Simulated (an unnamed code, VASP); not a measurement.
**ReW in VASP and in the unnamed code**

The input INCAR:

```
SYSTEM = ReW
  PREC = Accurate
  ENCUT = 600
  EDIFF = 1E-6
  ISMEAR = 0
  SIGMA = 0.1
  LREAL = .FALSE.
  LASPH = .TRUE.
  NELM = 60
  ALGO = Fast
  ISIF = 3
  LWAVE = .FALSE.
  LCHARG = .FALSE.
  GGA = PE
  IBRION = 2
  NSW = 100
  EDIFFG = -0.01
```

File KPOINTS:

```
regular mesh
0
G
  18 18 18
  0 0 0
```

The input POSCAR:

```
ReW
1.0
    3.1444817134      0.0000000000      0.0000000000
    0.0000000000      3.1444817134      0.0000000000
    0.0000000000      0.0000000000      3.1444817134
Re W
1 1
Direct
    0.5000000000      0.5000000000      0.5000000000
    0.0000000000      0.0000000000      0.0000000000
```

Input for the unnamed code:

```yaml
crystal:
  lattice:
    - [3.1444817134, 0.0, 0.0]
    - [0.0, 3.1444817134, 0.0]
    - [0.0, 0.0, 3.1444817134]
  atoms:
    - { symbol: Re, position: [0.5, 0.5, 0.5] }
    - { symbol: W, position: [0.0, 0.0, 0.0] }
basis:
  ecutwfc: 420
kpoints:
  mp_grid: { grid: [18, 18, 18] }
hamiltonian:
  xc: pbe
scf:
  occupations: { method: gaussian, width: 0.1 }
output:
  forces: true
  stress: true
  eigenvalues: true
relax:
  adjacent_minimum: "off"
  f_tol: 0.01
  max_steps: 80
  cell: { stress_tol: 0.05 }
```

Alike in both runs: task relaxation of cell and atoms; functional PBE; k mesh 18 × 18 × 18; occupations gaussian, width 0.1 eV; no spin polarisation.

|  | VASP | unnamed code |
| --- | --- | --- |
| version | VASP 6.6.1 | unnamed code |
| potentials or method | VASP PAW PBE potentials, release 64 (Re, W_sv) | scalar-relativistic, plane waves, PAW |
| plane-wave cutoff (eV) | 600 | 420 |
| valence electrons in the cell | 21 | 29 |

VASP gave:

* gap on the k mesh at the Fermi level, each at its own relaxed structure (eV): none
* relaxed volume (Å³/atom): 15.60
* relaxed length of the cell vector where the two differ most in proportion (Å): 3.148

Question: Estimate the unnamed code's values.

Answer: gap on the k mesh at the Fermi level, each at its own relaxed structure (eV): none; relaxed volume (Å³/atom): 15.58; relaxed length of the cell vector where the two differ most in proportion (Å): 3.147.

A gap of «none» marks a metal or a gap that the smearing closes. VASP's potentials hold 21 valence electrons a cell and the unnamed code's 29, so a difference there can come from the potentials and not from the codes.

Neither program's run includes spin-orbit coupling.

Cost of the runs:

- unnamed code: 29 s of wall time on 1 thread of an Arm Neoverse V2, started by `dft run input.yaml --threads 1 --pin off --max-ram 2560MiB --backend cpu --events-out ev --progress --plain --runs-dir out`.

Each time is that of a single run on a shared host, so it is rough. The unnamed code's time covers its whole relaxation, of 4 steps. The unnamed code was a development build.
